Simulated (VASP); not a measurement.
# SiO2 (I-42d) in VASP: notebook

SiO2 is run at these levels: PBE0, HF; tasks: single point.

Program: VASP 6.6.1. These are calculated values, not measurements. Logs are shortened: lines on timing, memory, paths and dates and some standing lists are left out, and cuts for length are marked.

### 1 The cell of the first run

Symmetry: I-42d, No. 122, tetragonal system. The conventional cell has a = 4.944 Å, b = 4.944 Å, c = 7.316 Å, α = 90.00°, β = 90.00°, γ = 90.00°. Si (site symmetry -4) has 4 O at 1.61 Å within 2.1 Å. Within 2.1 Å of O (site symmetry 2) lie 2 Si at 1.61 Å.

### 2 Single point, PBE0

Input file POSCAR:

```
SiO2
1.0
   -2.4719631570      2.4719631570      3.6578428214
    2.4719631570     -2.4719631570      3.6578428214
    2.4719631570      2.4719631570     -3.6578428214
Si O
2 4
Direct
    0.0000000000      0.0000000000      0.0000000000
    0.7500000000      0.2500000000      0.5000000000
    0.9733623208      0.6250000000      0.8483623208
    0.3750000000      0.2233623208      0.3483623208
    0.7766376792      0.1250000000      0.1516376792
    0.8750000000      0.0266376792      0.6516376792
```

Input file INCAR.step1:

```
SYSTEM = SiO2
PREC = Accurate ; ENCUT = 520
EDIFF = 1E-5 ; ISMEAR = 0
SIGMA = 0.01 ; LREAL = .False.
LASPH = .True. ; NELM = 100
ALGO = Normal ; ISIF = 2
LWAVE = .True. ; LCHARG = .False.
GGA = PE ; NBANDS = 25
```

Input file INCAR.step2:

```
SYSTEM = SiO2
PREC = Accurate ; ENCUT = 520
EDIFF = 1E-6 ; ISMEAR = 0
SIGMA = 0.01 ; LREAL = .False.
LASPH = .True. ; NELM = 100
ALGO = Normal ; ISIF = 2
LWAVE = .False. ; LCHARG = .False.
GGA = PE ; LHFCALC = .True.
AEXX = 0.25 ; PRECFOCK = Fast
ISTART = 1 ; NBANDS = 25
```

Input file KPOINTS:

```
Automatic mesh
0
Gamma
  4 4 4
  0 0 0
```

Potentials or basis: VASP PAW PBE potentials, release 64 (Si, O).

Started as:

```
cat potpaw_PBE.64/Si/POTCAR potpaw_PBE.64/O/POTCAR > POTCAR
cp INCAR.step1 INCAR
mpirun -np 1 vasp_std > vasp.out
cp INCAR.step2 INCAR
mpirun -np 1 vasp_std > vasp.out
```

OUTCAR:

```text
SYSTEM = SiO2
   PREC = Accurate
   ENCUT = 520
   EDIFF = 1E-6
   ISMEAR = 0
   LREAL = .False.
   LASPH = .True.
   NELM = 100
   ISIF = 2
   GGA = PE
   LHFCALC = .True.
   AEXX = 0.25
   PRECFOCK = Fast
   ISTART = 1

 ion  position               nearest neighbor table
   1  0.000  0.000  0.000-   4 1.61   5 1.61   6 1.61   3 1.61   2 3.07   2 3.07   2 3.07   2 3.07

   2  0.750  0.250  0.500-   3 1.61   5 1.61   6 1.61   4 1.61   1 3.07   1 3.07   1 3.07   1 3.07

   3  0.973  0.625  0.848-   2 1.61   1 1.61
   4  0.375  0.223  0.348-   1 1.61   2 1.61
   5  0.777  0.125  0.152-   1 1.61   2 1.61
   6  0.875  0.027  0.652-   1 1.61   2 1.61

  LATTYP: Found a body centered tetragonal cell.
 ALAT       =     4.9439263140
 C/A-ratio  =     1.4797319333

  Lattice vectors:

 A1 = (  -2.4719631570,   2.4719631570,   3.6578428214)
 A2 = (   2.4719631570,  -2.4719631570,   3.6578428214)
 A3 = (   2.4719631570,   2.4719631570,  -3.6578428214)

Analysis of symmetry for initial positions (statically):
=====================================================================
 Subroutine PRICEL returns:
 Original cell was already a primitive cell.

 Routine SETGRP: Setting up the symmetry group for a
 body centered tetragonal supercell.

 Subroutine GETGRP returns: Found  8 space group operations
 (whereof  4 operations were pure point group operations)
 out of a pool of 16 trial point group operations.

The static configuration has the point symmetry S_4 .
 The point group associated with its full space group is D_2d.

Analysis of symmetry for dynamics (positions and initial velocities):
=====================================================================
 Subroutine PRICEL returns:
 Original cell was already a primitive cell.

 Routine SETGRP: Setting up the symmetry group for a
 body centered tetragonal supercell.

 Subroutine GETGRP returns: Found  8 space group operations
 (whereof  4 operations were pure point group operations)
 out of a pool of 16 trial point group operations.

The dynamic configuration has the point symmetry S_4 .
 The point group associated with its full space group is D_2d.

 Subroutine INISYM returns: Found  8 space group operations
 (whereof  4 operations are pure point group operations),
 and found     1 'primitive' translations

----------------------------------------------------------------------------------------

                                     Primitive cell

  volume of cell :      89.4065

  direct lattice vectors                    reciprocal lattice vectors
    -2.471963157  2.471963157  3.657842821     0.000000000  0.202268387  0.136692588
     2.471963157 -2.471963157  3.657842821     0.202268387  0.000000000  0.136692588
     2.471963157  2.471963157 -3.657842821     0.202268387  0.202268387  0.000000000

  length of vectors
     5.059744836  5.059744836  5.059744836     0.244125713  0.244125713  0.286050696

  position of ions in fractional coordinates (direct lattice)
     0.000000000  0.000000000  0.000000000
     0.750000000  0.250000000  0.500000000
     0.973362321  0.625000000  0.848362321
     0.375000000  0.223362321  0.348362321
     0.776637679  0.125000000  0.151637679
     0.875000000  0.026637679  0.651637679

  ion indices of the primitive-cell ions
   primitive index   ion index
                 1           1
                 2           2
                 3           3
                 4           4
                 5           5
                 6           6

----------------------------------------------------------------------------------------

 KPOINTS: Automatic mesh

Automatic generation of k-mesh.
 Grid dimensions read from file:
 generate k-points for:    4    4    4

 Generating k-lattice:

  Cartesian coordinates                     Fractional coordinates (reciprocal lattice)
     0.000000000  0.050567097  0.034173147     0.250000000  0.000000000  0.000000000
     0.050567097  0.000000000  0.034173147     0.000000000  0.250000000  0.000000000
     0.050567097  0.050567097  0.000000000     0.000000000  0.000000000  0.250000000

  Length of vectors
     0.061031428  0.061031428  0.071512674

  Shift w.r.t. Gamma in fractional coordinates (k-lattice)
     0.000000000  0.000000000  0.000000000

 Subroutine IBZKPT returns following result:
 ===========================================

 Found     13 irreducible k-points:

 Following reciprocal coordinates:
            Coordinates               Weight
  0.000000  0.000000  0.000000      1.000000
  0.250000 -0.000000  0.000000      8.000000
  0.500000 -0.000000  0.000000      4.000000
  0.250000  0.250000  0.000000      8.000000
  0.500000  0.250000  0.000000     16.000000
 -0.250000  0.250000  0.000000      4.000000
  0.500000  0.500000  0.000000      2.000000
  0.250000  0.250000  0.250000      2.000000
 -0.250000  0.250000  0.250000      4.000000
  0.500000  0.500000  0.250000      4.000000
 -0.250000  0.500000  0.250000      8.000000
 -0.250000 -0.250000  0.250000      2.000000
  0.500000  0.500000  0.500000      1.000000
   k-points           NKPTS =     13   k-points in BZ     NKDIM =     64   number of bands    NBANDS=     25
   number of dos      NEDOS =    301   number of ions     NIONS =      6
   total plane-waves  NPLWV =  64000
   dimension x,y,z NGX =    40 NGY =   40 NGZ =   40
   dimension x,y,z NGXF=    80 NGYF=   80 NGZF=   80
   ions per type =               2   4
   NGX,Y,Z   is equivalent  to a cutoff of  13.14, 13.14, 13.14 a.u.
   NGXF,Y,Z  is equivalent  to a cutoff of  26.29, 26.29, 26.29 a.u.
 SYSTEM =  SiO2
   PREC   = accura    normal or accurate (medium, high low for compatibility)
   ISTART =      1    job   : 0-new  1-cont  2-samecut
   ICHARG =      0    charge: 1-file 2-atom 10-const
   ISPIN  =      1    spin polarized calculation?
   LNONCOLLINEAR =      F non collinear calculations
   LSORBIT =      F    spin-orbit coupling
   LASPH  =      T    aspherical Exc in radial PAW
   ENCUT  =  520.0 eV  38.22 Ry    6.18 a.u.   9.41  9.41  9.41*2*pi/ulx,y,z
   NELM   =    100;   NELMIN=  2; NELMDL=  0     # of ELM steps
   EDIFF  = 0.1E-05   stopping-criterion for ELM
   LREAL  =      F    real-space projection
   EDIFFG = 0.1E-04   stopping-criterion for IOM
   NSW    =      0    number of steps for IOM
   IBRION =     -1    ionic relax: 0-MD 1-quasi-New 2-CG
   NFREE  =      0    steps in history (QN), initial steepest desc. (CG)
   ISIF   =      2    stress and relaxation
   ISYM   =      3    0-nonsym 1-usesym 2-fastsym
   POTIM  = 0.5000    time-step for ionic-motion
   TEBEG  =    0.0;   TEEND  =   0.0 temperature during run
   PSTRESS=    0.0 pullay stress
   NELECT =      32.0000    total number of electrons
   NUPDOWN=      -1.0000    fix difference up-down
   EMIN   =  10.00;   EMAX   =-10.00  energy-range for DOS
   EFERMI =   0.00;   METHOD = LEGACY
   ISMEAR =     0;   SIGMA  =   0.01  broadening in eV -4-tet -1-fermi 0-gaus
   EFERMI_NEDOS =   21; number of points for ismear=-14 and -15
   IALGO  =     38    algorithm
   IMIX   =      1    mixing-type and parameters
     AMIX     =   0.40;   BMIX     =  1.00
     AMIX_MAG =   1.60;   BMIX_MAG =  1.00
  volume/ion in A,a.u.               =      14.90       100.56
  Fermi-wavevector in a.u.,A,eV,Ry     =   1.162345  2.196514 18.382104  1.351047
  Thomas-Fermi vector in A             =   2.298907
   LORBIT       =      0    0 simple, 1 ext, 2 COOP (PROOUT), +10 PAW based schemes
   GGA     = PE    functional components
   LHFCALC =     T    Hartree Fock is set to
   PRECFOCK=fast      Normal, Fast or Accurate (Low or Medium for compatibility)
   ENCUT4O =  -1.0   cutoff for four orbital integrals eV
   NKREDX  =     1    reduce k-point grid by
   NKREDY  =     1    reduce k-point grid by
   NKREDZ  =     1    reduce k-point grid by
   AEXX    =    0.2500 exact exchange contribution
   HFSCREEN=    0.0000 screening length (either q_TF or 0.3 A-1)
   HFSCREENC=   0.0000 screening length for correlation (either q_TF or 0.3 A-1)
   ENCUTFOCK=  -1.0 apply spherical cutoff to Coloumb kernel
   IVDW    =     0    specifies the selected vdW correction
   LEPSILON=     F    determine dielectric tensor
   LRPA    =     F    only Hartree local field effects (RPA)
 non-spin polarized calculation
 Gauss-broadening in eV      SIGMA  =   0.01
  energy-cutoff  :      520.00
  volume of cell :       89.41
 maximum number of plane-waves:      2429
 NGX is ok and might be reduce to    40

 number of electron      32.0000005 magnetization

 Free energy of the ion-electron system (eV)
  ---------------------------------------------------
  ext. energy  EPLUGINS =         0.00000000
  ---------------------------------------------------
  free energy    TOTEN  =       -61.57016747 eV

  energy without entropy =      -61.57016747  energy(sigma->0) =      -61.57016747

 E-fermi :  -2.1011     XC(G=0):  -6.3994

 val. band max:       -2.1615592211   @ k =   0.0000   0.0000   0.0000
 cond. band min:       6.3362730177   @ k =   0.0000   0.0000   0.0000
 fundamental gap:      8.4978322388
 Fermi energy:        -2.1011372945

 k-point     1 :       0.0000    0.0000    0.0000
  band No.  band energies     occupation
      1     -22.9439      2.00000
      2     -20.7545      2.00000
      3     -20.7545      2.00000
      4     -20.6923      2.00000
      5     -11.8403      2.00000
      6      -7.9333      2.00000
[... 17 lines left out ...]
     24      13.5634      0.00000
     25      14.1864      0.00000

 k-point     2 :       0.2500   -0.0000    0.0000
  band No.  band energies     occupation
      1     -22.7547      2.00000
      2     -21.0429      2.00000
      3     -20.7642      2.00000
      4     -20.7215      2.00000
      5     -11.3690      2.00000
      6      -8.1045      2.00000
[... 17 lines left out ...]
     24      13.8987      0.00000
     25      14.0774      0.00000
[... 278 lines left out ...]
     24      13.2631      0.00000
     25      14.4291      0.00000

 k-point    13 :       0.5000    0.5000    0.5000
  band No.  band energies     occupation
      1     -21.9692      2.00000
      2     -21.9692      2.00000
      3     -20.7898      2.00000
      4     -20.7898      2.00000
      5      -9.5503      2.00000
      6      -9.5503      2.00000
[... 17 lines left out ...]
     24      13.6429      0.00000
     25      14.4973      0.00000

------------------------ aborting loop because EDIFF is reached ----------------------------------------

  FORCE on cell =-STRESS in cart. coord.  units (eV):
  Direction    XX          YY          ZZ          XY          YZ          ZX
  --------------------------------------------------------------------------------------
  -------------------------------------------------------------------------------------
  Total       -0.0954701     -0.0954701     -0.0679662      0.0000000      0.0000000      0.0000000
  in kB       -1.7108387     -1.7108387     -1.2179649      0.0000000      0.0000000      0.0000000
  external PRESSURE =      -1.5465474 kB  Pullay stress =       0.0000000 kB

 VOLUME and BASIS-vectors are now :
 -----------------------------------------------------------------------------
  energy-cutoff  :      520.00
  volume of cell :       89.41
      direct lattice vectors                 reciprocal lattice vectors
    -2.471963157  2.471963157  3.657842821     0.000000000  0.202268387  0.136692588
     2.471963157 -2.471963157  3.657842821     0.202268387  0.000000000  0.136692588
     2.471963157  2.471963157 -3.657842821     0.202268387  0.202268387  0.000000000

 POSITION                                       TOTAL-FORCE (eV/Angst)
 -----------------------------------------------------------------------------------
      0.00000      0.00000      0.00000         0.000000     -0.000000     -0.000000
     -0.00000      2.47196      1.82892         0.000000     -0.000000      0.000000
      1.23598      2.95826      2.74338         0.000000     -0.082079      0.000000
      0.48630      1.23598      0.91446        -0.082079     -0.000000      0.000000
     -1.23598      1.98567      2.74338         0.000000      0.082079     -0.000000
     -0.48630      3.70794      0.91446         0.082079     -0.000000     -0.000000
 -----------------------------------------------------------------------------------
    total drift:                               -0.000007     -0.000004     -0.000003

  FREE ENERGIE OF THE ION-ELECTRON SYSTEM (eV)
  ---------------------------------------------------
  free  energy   TOTEN  =       -61.5701674710 eV

  energy  without entropy=      -61.5701674710  energy(sigma->0) =      -61.57016747
```

Wall time 11 min (1 thread of Intel Xeon 6975P-C (Granite Rapids), shared host); peak memory 0.26 GiB.

Results:

```yaml
Free_energy: -61.5702 eV
Pressure: -0.2 GPa
Largest_force: 0.082 eV/Å
Band_gap_on_the_k_mesh: 8.50 eV
```

Forces in eV/Å, atoms in the order of the input:
```
Si   0.000  0.000  0.000
Si   0.000  0.000  0.000
O    0.000 -0.082  0.000
O   -0.082  0.000  0.000
O    0.000  0.082  0.000
O    0.082  0.000  0.000
```

Levels at points of the mesh, in eV from the valence-band top:
```tsv
k point	band 13	band 14	band 15	band 16	band 17	band 18	band 19	band 20
(0.00, 0.00, 0.00)	-1.58	-0.75	0.00	0.00	8.50	11.59	13.63	13.63
(0.50, 0.00, 0.00)	-1.58	-0.82	-0.50	-0.15	11.03	11.57	12.43	13.11
(0.50, 0.50, 0.00)	-1.03	-1.03	-0.34	-0.34	11.84	11.84	13.13	13.13
(0.50, 0.50, 0.50)	-1.58	-1.58	-0.32	-0.32	11.60	11.60	13.05	13.05
```

Caveat: the PAW data sets were made with another functional, which shifts forces and pressure a little.

(Continued in part 2 of 2.)
